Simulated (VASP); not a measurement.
Wanted: the native input for a VASP 6.6.1 run.

```yaml
Task: single point
Functional: PBE
Potentials_or_basis: VASP PAW PBE potentials, release 64 (Li_sv, Ge_d, N)
Cutoff: 750 eV
k_mesh: 3 × 3 × 3
Occupations: gaussian, width 0.15 eV
Spin: no spin polarisation
Dipole_correction: no
Further_INCAR_settings: ALGO = Normal; EDIFF = 1e-06; NBANDS = 27
```

The structure of Li4GeN2 lies in POSCAR:

```
Li4GeN2
1.0
   -2.2666517692      2.8496623138      5.2022288583
    2.2666517692     -2.8496623138      5.2022288583
    2.2666517692      2.8496623138     -5.2022288583
Li Ge N
4 1 2
Direct
    0.0000000000      0.5000000000      0.5000000000
    0.7583299252      0.7583299252      0.0000000000
    0.2416700748      0.2416700748      0.0000000000
    0.5000000000      0.5000000000      0.0000000000
    0.0000000000      0.0000000000      0.0000000000
    0.4425458174      0.9425458174      0.5000000000
    0.5574541826      0.0574541826      0.5000000000
```

The cell was generated, and may not be a known phase.

One way to write it, as run:

INCAR

```
PREC     = Accurate       # precision mode
ENCUT    = 750            # plane-wave cutoff, eV
EDIFF    = 1E-6           # SCF threshold, eV
ISMEAR   = 0              # smearing method
SIGMA    = 0.15           # smearing width, eV
LREAL    = False          # projectors in reciprocal space
LASPH    = True           # aspherical terms in the spheres
NELM     = 120            # most SCF steps
ALGO     = Normal         # electronic algorithm
ISIF     = 2              # what is computed and relaxed
LWAVE    = False          # write WAVECAR
LCHARG   = False          # write CHGCAR
GGA      = PE             # functional
NBANDS   = 27             # bands
GGA_COMPAT= False
```

KPOINTS

```
Automatic mesh
0
Gamma
  3 3 3
```

Potentials or basis: VASP PAW PBE potentials, release 64 (Li_sv, Ge_d, N).

Launch:

```console
$ cat potpaw_PBE.64/Li_sv/POTCAR potpaw_PBE.64/Ge_d/POTCAR potpaw_PBE.64/N/POTCAR > POTCAR
$ mpirun -np 1 vasp_std > vasp.out
```

It gave:

- Pressure: 0.5 GPa
- Largest force: 0.477 eV/Å
- Band gap on the k mesh: 0.16 eV (least direct gap 0.19 eV)

Caveat: the k points lie up to 0.50 Å⁻¹ apart; the standard files for N, O and F lose accuracy on very short bonds.

It took 100 s on 1 thread of Intel(R) Xeon(R) Processor (Emerald Rapids), on a shared host, peak memory 0.5 GiB.
